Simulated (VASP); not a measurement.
# Te2W in VASP: a series of runs

The runs below take Te2W through single point, with r2SCAN, PBEsol, LDA.

Program: VASP 6.6.1. These are calculated values, not measurements. Logs are shortened: lines on timing, memory, paths and dates and some standing lists are left out, and cuts for length are marked.

## Step 1: The cell of the first run

The cell holds a slab with vacuum, 3 atoms: a = 3.560 Å, b = 3.560 Å, c = 31.699 Å, α = 90.00°, β = 90.00°, γ = 120.00°.

## Step 2: Single point, r2SCAN

The input, POSCAR:

```
Te2W
1.0
    3.5603747514      0.0000000000      0.0000000000
   -1.7801873757      3.0833749817      0.0000000000
    0.0000000000      0.0000000000     31.6987057624
W Te
1 2
Direct
    0.3333333333      0.6666666667      0.2839232639
    0.6666666667      0.3333333333      0.3404754325
    0.6666666667      0.3333333333      0.2273710952
```

The input, INCAR.step1:

```
PREC = Accurate ; ENCUT = 440
ISMEAR = 0 ; SIGMA = 0.01
LREAL = False ; LASPH = True
NELM = 120 ; LDIPOL = True
IDIPOL = 3 ; DIPOL = 0.5 0.5 0.284
NBANDS = 20 ; GGA = PE
ALGO = Normal ; EDIFF = 1E-5
LWAVE = True ; LCHARG = False
GGA_COMPAT = False ; NELMDL = -8
```

The input, INCAR.step2:

```
PREC = Accurate ; ENCUT = 440
EDIFF = 1E-6 ; ISMEAR = 0
SIGMA = 0.01 ; LREAL = False
LASPH = True ; NELM = 120
ALGO = Normal ; ISIF = 2
LWAVE = False ; LCHARG = True
LDIPOL = True ; IDIPOL = 3
DIPOL = 0.5 0.5 0.284 ; METAGGA = R2SCAN
LMIXTAU = True ; LELF = True
LVHAR = True ; LVACPOTAV = True
NBANDS = 20 ; ISTART = 1
GGA_COMPAT = False
```

The input, KPOINTS:

```
Automatic mesh
0
Gamma
  6 6 1
```

Potentials or basis: VASP PAW PBE potentials, release 64 (W_sv, Te).

Started as:

```
$ cat potpaw_PBE.64/W_sv/POTCAR potpaw_PBE.64/Te/POTCAR > POTCAR
$ cp INCAR.step1 INCAR
$ mpirun -np 1 vasp_std > vasp.out
$ cp INCAR.step2 INCAR
$ mpirun -np 1 vasp_std > vasp.out
```

OUTCAR:

```text
PREC = Accurate
   ENCUT = 440
   EDIFF = 1E-6
   ISMEAR = 0
   LREAL = False
   LASPH = True
   NELM = 120
   ISIF = 2
   METAGGA = R2SCAN
   ISTART = 1

 ion  position               nearest neighbor table
   1  0.333  0.667  0.284-   2 2.73   2 2.73   2 2.73   3 2.73   3 2.73   3 2.73
   2  0.667  0.333  0.340-   1 2.73   1 2.73   1 2.73   3 3.59
   3  0.667  0.333  0.227-   1 2.73   1 2.73   1 2.73   2 3.59

  LATTYP: Found a hexagonal cell.
 ALAT       =     3.5603747514
 C/A-ratio  =     8.9031936175

  Lattice vectors:

 A1 = (   3.5603747514,   0.0000000000,   0.0000000000)
 A2 = (  -1.7801873757,   3.0833749817,   0.0000000000)
 A3 = (   0.0000000000,   0.0000000000,  31.6987057624)

Analysis of symmetry for initial positions (statically):
=====================================================================
 Subroutine PRICEL returns:
 Original cell was already a primitive cell.

 Routine SETGRP: Setting up the symmetry group for a
 hexagonal supercell.

 Subroutine GETGRP returns: Found 12 space group operations
 (whereof  6 operations were pure point group operations)
 out of a pool of 24 trial point group operations.

The static configuration has the point symmetry C_3v.
 The point group associated with its full space group is D_3h.

Analysis of symmetry for dynamics (positions and initial velocities):
=====================================================================
 Subroutine PRICEL returns:
 Original cell was already a primitive cell.

 Routine SETGRP: Setting up the symmetry group for a
 hexagonal supercell.

 Subroutine GETGRP returns: Found 12 space group operations
 (whereof  6 operations were pure point group operations)
 out of a pool of 24 trial point group operations.

The dynamic configuration has the point symmetry C_3v.
 The point group associated with its full space group is D_3h.

 Subroutine INISYM returns: Found 12 space group operations
 (whereof  6 operations are pure point group operations),
 and found     1 'primitive' translations

----------------------------------------------------------------------------------------

                                     Primitive cell

  volume of cell :     347.9875

  direct lattice vectors                    reciprocal lattice vectors
     3.560374751  0.000000000  0.000000000     0.280869310  0.162159972  0.000000000
    -1.780187376  3.083374982  0.000000000     0.000000000  0.324319944  0.000000000
     0.000000000  0.000000000 31.698705762     0.000000000  0.000000000  0.031547029

  length of vectors
     3.560374751  3.560374751 31.698705762     0.324319944  0.324319944  0.031547029

  position of ions in fractional coordinates (direct lattice)
     0.333333333  0.666666667  0.283923264
     0.666666667  0.333333333  0.340475432
     0.666666667  0.333333333  0.227371095

  ion indices of the primitive-cell ions
   primitive index   ion index
                 1           1
                 2           2
                 3           3

----------------------------------------------------------------------------------------

 KPOINTS: Automatic mesh

Automatic generation of k-mesh.
 Grid dimensions read from file:
 generate k-points for:    6    6    1

 Generating k-lattice:

  Cartesian coordinates                     Fractional coordinates (reciprocal lattice)
     0.046811552  0.027026662  0.000000000     0.166666667  0.000000000  0.000000000
     0.000000000  0.054053324  0.000000000     0.000000000  0.166666667  0.000000000
     0.000000000  0.000000000  0.031547029     0.000000000  0.000000000  1.000000000

  Length of vectors
     0.054053324  0.054053324  0.031547029

  Shift w.r.t. Gamma in fractional coordinates (k-lattice)
     0.000000000  0.000000000  0.000000000

 Subroutine IBZKPT returns following result:
 ===========================================

 Found      7 irreducible k-points:

 Following reciprocal coordinates:
            Coordinates               Weight
  0.000000  0.000000  0.000000      1.000000
  0.166667 -0.000000  0.000000      6.000000
  0.333333 -0.000000  0.000000      6.000000
  0.500000 -0.000000  0.000000      3.000000
  0.166667  0.166667  0.000000      6.000000
  0.333333  0.166667  0.000000     12.000000
  0.333333  0.333333  0.000000      2.000000
   k-points           NKPTS =      7   k-points in BZ     NKDIM =      7   number of bands    NBANDS=     20
   number of dos      NEDOS =    301   number of ions     NIONS =      3
   total plane-waves  NPLWV = 129024
   dimension x,y,z NGX =    24 NGY =   24 NGZ =  224
   dimension x,y,z NGXF=    48 NGYF=   48 NGZF=  448
   ions per type =               1   2
   NGX,Y,Z   is equivalent  to a cutoff of  11.21, 11.21, 11.75 a.u.
   NGXF,Y,Z  is equivalent  to a cutoff of  22.41, 22.41, 23.50 a.u.
 SYSTEM =  unknown system
   PREC   = accura    normal or accurate (medium, high low for compatibility)
   ISTART =      1    job   : 0-new  1-cont  2-samecut
   ICHARG =      0    charge: 1-file 2-atom 10-const
   ISPIN  =      1    spin polarized calculation?
   LNONCOLLINEAR =      F non collinear calculations
   LSORBIT =      F    spin-orbit coupling
   LASPH  =      T    aspherical Exc in radial PAW
   ENCUT  =  440.0 eV  32.34 Ry    5.69 a.u.   6.09  6.09 54.22*2*pi/ulx,y,z
   NELM   =    120;   NELMIN=  2; NELMDL=  0     # of ELM steps
   EDIFF  = 0.1E-05   stopping-criterion for ELM
   LREAL  =      F    real-space projection
   EDIFFG = 0.1E-04   stopping-criterion for IOM
   NSW    =      0    number of steps for IOM
   IBRION =     -1    ionic relax: 0-MD 1-quasi-New 2-CG
   NFREE  =      0    steps in history (QN), initial steepest desc. (CG)
   ISIF   =      2    stress and relaxation
   ISYM   =      2    0-nonsym 1-usesym 2-fastsym
   POTIM  = 0.5000    time-step for ionic-motion
   TEBEG  =    0.0;   TEEND  =   0.0 temperature during run
   PSTRESS=    0.0 pullay stress
   NELECT =      26.0000    total number of electrons
   NUPDOWN=      -1.0000    fix difference up-down
   EMIN   =  10.00;   EMAX   =-10.00  energy-range for DOS
   EFERMI =   0.00;   METHOD = LEGACY
   ISMEAR =     0;   SIGMA  =   0.01  broadening in eV -4-tet -1-fermi 0-gaus
   EFERMI_NEDOS =   21; number of points for ismear=-14 and -15
   IALGO  =     38    algorithm
   IMIX   =      4    mixing-type and parameters
     AMIX     =   0.40;   BMIX     =  1.00
     AMIX_MAG =   1.60;   BMIX_MAG =  1.00
  volume/ion in A,a.u.               =     116.00       782.78
  Fermi-wavevector in a.u.,A,eV,Ry     =   0.689517  1.302998  6.468661  0.475433
  Thomas-Fermi vector in A             =   1.770624
   LORBIT       =      0    0 simple, 1 ext, 2 COOP (PROOUT), +10 PAW based schemes
   METAGGA = R2SCAN    functional components
   LHFCALC =     F    Hartree Fock is set to
   AEXX    =    0.0000 exact exchange contribution
   IVDW    =     0    specifies the selected vdW correction
   LEPSILON=     F    determine dielectric tensor
   LRPA    =     F    only Hartree local field effects (RPA)
 non-spin polarized calculation
 Gauss-broadening in eV      SIGMA  =   0.01
  energy-cutoff  :      440.00
  volume of cell :      347.99
 maximum number of plane-waves:      7362
   NGX = 13   NGY = 13   NGZ =109

 dipolmoment           0.000000      0.000000      0.000000 electrons x Angstroem

 number of electron      26.0000001 magnetization

 dipolmoment           0.000000      0.000000     -0.000000 electrons x Angstroem

 Free energy of the ion-electron system (eV)
  ---------------------------------------------------
  ext. energy  EPLUGINS =         0.00000000
  ---------------------------------------------------
  free energy    TOTEN  =      -102.37926069 eV

  energy without entropy =     -102.37926069  energy(sigma->0) =     -102.37926069

 E-fermi :  -1.9021     XC(G=0):  -2.6761

 val. band max:       -2.1254863150   @ k =   0.3333   0.3333   0.0000
 cond. band min:      -1.0181486173   @ k =   0.3333   0.3333   0.0000
 fundamental gap:      1.1073376977
 Fermi energy:        -1.9020893455

 k-point     1 :       0.0000    0.0000    0.0000
  band No.  band energies     occupation
      1     -78.0257      2.00000
      2     -41.5907      2.00000
      3     -41.5662      2.00000
      4     -41.5662      2.00000
      5     -15.7380      2.00000
      6     -14.4216      2.00000
[... 12 lines left out ...]
     19       2.6682      0.00000
     20       2.8361      0.00000

 k-point     2 :       0.1667   -0.0000    0.0000
  band No.  band energies     occupation
      1     -78.0248      2.00000
      2     -41.5927      2.00000
      3     -41.5851      2.00000
      4     -41.5725      2.00000
      5     -15.3262      2.00000
      6     -14.1613      2.00000
[... 12 lines left out ...]
     19       3.1188      0.00000
     20       3.2872      0.00000

 k-point     3 :       0.3333   -0.0000    0.0000
  band No.  band energies     occupation
      1     -78.0229      2.00000
      2     -41.6454      2.00000
      3     -41.5851      2.00000
      4     -41.5740      2.00000
      5     -14.2801      2.00000
      6     -13.5191      2.00000
[... 12 lines left out ...]
     19       3.9905      0.00000
     20       4.2116      0.00000

 k-point     4 :       0.5000   -0.0000    0.0000
  band No.  band energies     occupation
      1     -78.0220      2.00000
      2     -41.6715      2.00000
      3     -41.5914      2.00000
      4     -41.5684      2.00000
      5     -13.5272      2.00000
      6     -13.0951      2.00000
[... 12 lines left out ...]
     19       3.9863      0.00000
     20       4.7959      0.00000

 k-point     5 :       0.1667    0.1667    0.0000
  band No.  band energies     occupation
      1     -78.0234      2.00000
      2     -41.6274      2.00000
      3     -41.5869      2.00000
      4     -41.5768      2.00000
      5     -14.5875      2.00000
      6     -13.7012      2.00000
[... 12 lines left out ...]
     19       3.9915      0.00000
     20       4.1583      0.00000

 k-point     6 :       0.3333    0.1667    0.0000
  band No.  band energies     occupation
      1     -78.0220      2.00000
      2     -41.6584      2.00000
      3     -41.6047      2.00000
      4     -41.5684      2.00000
      5     -13.5793      2.00000
      6     -13.1049      2.00000
[... 12 lines left out ...]
     19       4.8586      0.00000
     20       5.0832      0.00000

 k-point     7 :       0.3333    0.3333    0.0000
  band No.  band energies     occupation
      1     -78.0215      2.00000
      2     -41.6462      2.00000
      3     -41.6331      2.00000
      4     -41.5657      2.00000
      5     -13.1775      2.00000
      6     -12.8641      2.00000
[... 12 lines left out ...]
     19       3.0272      0.00000
     20       5.4813      0.00000

------------------------ aborting loop because EDIFF is reached ----------------------------------------

 vacuum level on the upper side and lower side of the slab       (xc-potential included)        -0.043        -0.045

  FORCE on cell =-STRESS in cart. coord.  units (eV):
  Direction    XX          YY          ZZ          XY          YZ          ZX
  --------------------------------------------------------------------------------------
  -------------------------------------------------------------------------------------
  Total        0.0441960      0.0441960      0.0944410      0.0000000      0.0000000      0.0000000
  in kB        0.2034840      0.2034840      0.4348180      0.0000000      0.0000000      0.0000000
  external PRESSURE =       0.2805953 kB  Pullay stress =       0.0000000 kB

 VOLUME and BASIS-vectors are now :
 -----------------------------------------------------------------------------
  energy-cutoff  :      440.00
  volume of cell :      347.99
      direct lattice vectors                 reciprocal lattice vectors
     3.560374751  0.000000000  0.000000000     0.280869310  0.162159972  0.000000000
    -1.780187376  3.083374982  0.000000000     0.000000000  0.324319944  0.000000000
     0.000000000  0.000000000 31.698705762     0.000000000  0.000000000  0.031547029

 POSITION                                       TOTAL-FORCE (eV/Angst)
 -----------------------------------------------------------------------------------
     -0.00000      2.05558      9.00000        -0.000000      0.000000     -0.000000
      1.78019      1.02779     10.79263        -0.000000     -0.000000      0.030770
      1.78019      1.02779      7.20737         0.000000      0.000000     -0.030770
 -----------------------------------------------------------------------------------
    total drift:                                0.000000     -0.000001     -0.000027

  FREE ENERGIE OF THE ION-ELECTRON SYSTEM (eV)
  ---------------------------------------------------
  free  energy   TOTEN  =      -102.3792606922 eV

  energy  without entropy=     -102.3792606922  energy(sigma->0) =     -102.37926069

 vacuum level on the upper side and lower side of the slab         2.733         2.733
```

Run time: 4.5 min. Hardware: 1 thread of Intel Xeon (Emerald Rapids), shared host; peak memory 0.41 GiB.

Results:

| Property | Result |
| --- | --- |
| Free energy | -102.3793 eV |
| Largest force | 0.031 eV/Å |
| Band gap on the k mesh | 1.11 eV |
| Ionisation potential of the upper face | 4.86 eV |

Forces on the atoms (eV/Å):
```
W    0.000  0.000  0.000
Te   0.000  0.000  0.031
Te   0.000  0.000 -0.031
```

Caveat: the PAW data sets were made with another functional, which shifts forces and pressure a little; spin-orbit coupling is left out, which moves the levels of the heavy elements.

(Continued in part 2 of 2.)
